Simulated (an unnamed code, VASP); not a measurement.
**One calculation of W, two programs**

```
W
1.0
    -1.55522    1.47727    1.51693
     1.60753   -1.61470    1.70667
     1.54760    1.60708   -1.65436
W
1
Cartesian
  0.0000 0.0000 0.0000
```

Change from the starting cell: cell sheared at random, sigma 0.03, atoms nudged by 0.01 Å; relaxed back.

Alike in both runs: functional PBEsol; k mesh 16 × 16 × 16; occupations gaussian, width 0.15 eV; no spin polarisation.

The unnamed code relaxed the structure, and its values are those at the end. VASP's run is a single point on that final structure, the one shown.

|  | VASP | unnamed code |
| --- | --- | --- |
| version | VASP 6.6.1 | unnamed code |
| potentials or method | VASP PAW PBE potentials, release 64 (W_sv) | scalar-relativistic, plane waves, PAW |
| plane-wave cutoff (eV) | 520 | 420 |
| valence electrons in the cell | 14 | 14 |

|  | VASP | unnamed code | unnamed code less VASP |
| --- | --- | --- | --- |
| gap on the k mesh at the Fermi level (eV) | none | none | - |
| pressure (GPa) | 3.4 | 2.6 | -0.73 |

VASP's potentials were made for PBE, not for PBEsol. A gap of «none» marks a metal or a gap that the smearing closes. The functional is the same, so the differences come from potentials, cutoffs and numerics. The unnamed code's warnings: stress scf threshold loose.

Neither program's run includes spin-orbit coupling.

How long it took:

|  | unnamed code | VASP |
| --- | --- | --- |
| wall time | 7.4 s | not given |
| run on | 2 threads | 1 core |
| processor | Intel Xeon 6975P-C (Granite Rapids) | AMD EPYC 9R45 (Zen 5) |
| launch command | `dft run input.yaml --threads 2 --pin off --max-ram 5120MiB --backend cpu --events-out ev --progress --plain --runs-dir out` | `mpirun -np 1 vasp_std > vasp.out` |

Each run was timed once on a host shared with other jobs, which can slow it. The unnamed code's time covers its whole relaxation. The unnamed code was a development build.
